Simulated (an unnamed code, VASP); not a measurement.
# One calculation of Zr3Cl2, two programs

```
Zr Cl
1.0
     2.97224    1.71603    6.53882
    -2.97224    1.71603    6.53882
     0.00000   -3.43205    6.53882
Zr Cl
6 4
Direct
  0.59810 0.90190 0.25000
  0.25000 0.59810 0.90190
  0.90190 0.25000 0.59810
  0.40190 0.09810 0.75000
  0.75000 0.40190 0.09810
  0.09810 0.75000 0.40190
  0.33346 0.33346 0.33346
  0.16654 0.16654 0.16654
  0.66654 0.66654 0.66654
  0.83346 0.83346 0.83346
```

Alike in both runs: functional PBE; k mesh 6 × 6 × 6; occupations gaussian, width 0.1 eV; no spin polarisation.

The unnamed code relaxed the structure, and its values are those at the end. VASP's run is a single point on that final structure, the one shown.

```csv
,VASP,unnamed code
version,VASP 6.6.1,unnamed code
potentials or method,"VASP PAW PBE potentials, release 64 (Zr_sv, Cl)","scalar-relativistic, plane waves, PAW"
plane-wave cutoff (eV),520,420
valence electrons in the cell,100,100
```

VASP gave:

* gap on the k mesh at the Fermi level (eV): none
* pressure (GPa): 0.2
* rms of the force components (eV/Å): 0.019

**Question.** Estimate the unnamed code's values.

**Answer.** gap on the k mesh at the Fermi level (eV): none; pressure (GPa): 0.0; rms of the force components (eV/Å): 0.012.

A gap of «none» marks a metal or a gap that the smearing closes.

Cost of the runs:

- unnamed code: 26 s of wall time on 1 thread of an Intel Xeon 6975P-C (Granite Rapids), started by `dft run input.yaml --threads 1 --pin off --max-ram 2560MiB --backend cpu --events-out ev --progress --plain --runs-dir out`.

Each run was timed once on a host shared with other jobs, which can slow it. The unnamed code's time covers its whole relaxation, of 2 steps. The unnamed code was a development build. These times show the scale of the cost.
